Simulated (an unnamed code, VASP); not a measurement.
# SnS2 in VASP and in the unnamed code

Contents of INCAR:

```
SYSTEM = SnS2
  PREC = Accurate
  ENCUT = 400
  EDIFF = 1E-6
  ISMEAR = 0
  SIGMA = 0.02
  LREAL = .False.
  LASPH = .True.
  NELM = 120
  ALGO = Normal
  ISIF = 2
  LWAVE = .False.
  LCHARG = .False.
  LDIPOL = .True.
  IDIPOL = 3
  DIPOL = 0.5 0.5 0.500
  GGA = PE
  IVDW = 12
  NBANDS = 20
  GGA_COMPAT = .False.
  NELMDL = -8
```

KPOINTS

```
Automatic mesh
0
Gamma
  9 9 1
  0 0 0
```

POSCAR

```
SnS2
1.0
    3.6650000000      0.0000000000      0.0000000000
   -1.8325000000      3.1739831049      0.0000000000
    0.0000000000      0.0000000000     31.9155374534
S Sn
2 1
Direct
    0.0000000000      0.0000000000      0.4535166283
    0.6666666667      0.3333333333      0.5465120856
    0.3333333333      0.6666666667      0.5000147042
```

Input for the unnamed code:

```yaml
crystal:
  lattice:
    - [3.665, 0.0, 0.0]
    - [-1.8325, 3.1739831049, 0.0]
    - [0.0, 0.0, 31.9155374534]
  atoms:
    - { symbol: S, position: [0.0, 0.0, 0.4535166283] }
    - { symbol: Sn, position: [0.3333333333, 0.6666666667, 0.5000147042] }
    - { symbol: S, position: [0.6666666667, 0.3333333333, 0.5465120856] }
  periodic: [true, true, false]
basis:
  ecutwfc: 420
kpoints:
  mp_grid: { grid: [9, 9, 1] }
hamiltonian:
  xc: pbe
  dispersion: d3bj
scf:
  occupations: { method: gaussian, width: 0.02 }
output:
  forces: true
  stress: true
  eigenvalues: true
```

Alike in both runs: task single point; functional PBE; dispersion D3(BJ); k mesh 9 × 9 × 1; occupations gaussian, width 0.02 eV; no spin polarisation.

|  | VASP | unnamed code |
| --- | --- | --- |
| version | VASP 6.6.1 | unnamed code |
| potentials or method | VASP PAW PBE potentials, release 64 (S, Sn_d), cutoff 400 eV | scalar-relativistic, plane waves, PAW |
| valence electrons in the cell | 26 | 26 |

The unnamed code gave:

```
gap on the k mesh at the Fermi level (eV) : 1.64
least direct gap on the mesh (eV)         : 1.88
```

Problem. Estimate VASP's values.

Solution. gap on the k mesh at the Fermi level (eV): 1.63; least direct gap on the mesh (eV): 1.88.

The unnamed code's warnings: structure snapped to symmetry.

Cost of the runs:

|  | VASP | unnamed code |
| --- | --- | --- |
| wall time | not given | 4.3 s |
| run on | 1 core | 1 thread |
| processor | Intel Xeon 6975P-C (Granite Rapids) | Intel Xeon Platinum 8488C (Sapphire Rapids) |
| launch command | `mpirun -np 1 vasp_std > vasp.out` | `dft run input.yaml --threads 1 --pin off --max-ram 3072MiB --backend cpu --events-out ev --progress --plain --runs-dir out` |

Each time is that of a single run on a host shared with other jobs, which can slow it. A run may also have computed things that aren't shown. The unnamed code was a development build.
